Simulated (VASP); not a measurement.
Set up this calculation in VASP 6.6.1, as the native input.

| Quantity | Value |
| --- | --- |
| Task | relaxation of cell and atoms |
| Functional | r2SCAN |
| Potentials or basis | VASP PAW PBE potentials, release 64 (Pb_d, F) |
| Cutoff | 660 eV |
| k mesh | 8 × 8 × 8 |
| Occupations | fermi-dirac, width 0.05 eV |
| Spin | no spin polarisation |
| Target pressure | 20 GPa |
| Dipole correction | no |
| Further INCAR settings | ALGO = Normal; EDIFF = 1e-07; IBRION = 2; EDIFFG = -0.01; NSW = 60; ISIF = 3 |

PbF2:

```
Pb F
1.0
     0.00000    2.96366    2.96366
     2.96366    0.00000    2.96366
     2.96366    2.96366    0.00000
Pb F
1 2
Direct
  0.00000 0.00000 0.00000
  0.75000 0.75000 0.75000
  0.25000 0.25000 0.25000
```

These files were run (other wordings do the same):

POSCAR

```
PbF2
1.0
    0.0000000000      2.9636600000      2.9636600000
    2.9636600000      0.0000000000      2.9636600000
    2.9636600000      2.9636600000      0.0000000000
Pb F
1 2
Direct
    0.0000000000      0.0000000000      0.0000000000
    0.7500000000      0.7500000000      0.7500000000
    0.2500000000      0.2500000000      0.2500000000
```

INCAR.step1

```
ALGO = Normal
EDIFF = 1E-5
EDIFFG = -0.005
ENCUT = 660
GGA = PE
GGA_COMPAT = False
IBRION = 2
ISIF = 3
ISMEAR = -1
LASPH = True
LCHARG = False
LREAL = False
LWAVE = True
NELM = 120
NELMIN = 4
NSW = 100
PREC = Accurate
SIGMA = 0.05
```

INCAR.step2

```
ALGO = Normal
EDIFF = 1E-7
EDIFFG = -0.01
ENCUT = 660
GGA_COMPAT = False
IBRION = 2
ISIF = 3
ISMEAR = -1
ISTART = 1
LASPH = True
LCHARG = False
LMIXTAU = True
LREAL = False
LWAVE = False
METAGGA = R2SCAN
NELM = 120
NELMIN = 4
NSW = 60
PREC = Accurate
PSTRESS = 200.0
SIGMA = 0.05
```

KPOINTS

```
k-points
0
Gamma
  8 8 8
```

Potentials or basis: VASP PAW PBE potentials, release 64 (Pb_d, F).

Run with:

```sh
$ cat potpaw_PBE.64/Pb_d/POTCAR potpaw_PBE.64/F/POTCAR > POTCAR
$ cp INCAR.step1 INCAR
$ mpirun -np 1 vasp_std > vasp.out
$ cp INCAR.step2 INCAR
$ mpirun -np 1 vasp_std > vasp.out
```

Results of the run:

- Relaxed volume: 14.58 Å³/atom
- Relaxed cell: a = 3.954 Å, b = 3.954 Å, c = 3.954 Å, α = 60.00°, β = 60.00°, γ = 60.00°
- Space group after relaxing (to 0.1 Å): Fm-3m (No. 225)
- Energy change on relaxing (the run minimises the enthalpy): +142.5 meV/atom
- Ionic steps: 7
- Pressure after relaxing: 20.0 GPa
- Band gap on the k mesh: 4.75 eV (least direct gap 4.97 eV)

Caveat: the cell is relaxed towards a set pressure, so the run minimises the enthalpy, not the energy; the volume moved by over 15 % at a fixed basis, so the end points are rough; the PAW data sets were made with another functional, which shifts forces and pressure a little; spin-orbit coupling is left out, which moves the levels of the heavy elements.

It took 37 min on 1 thread of Oxide Virtual Turin-like Processor (shared host), peak memory 0.21 GiB.
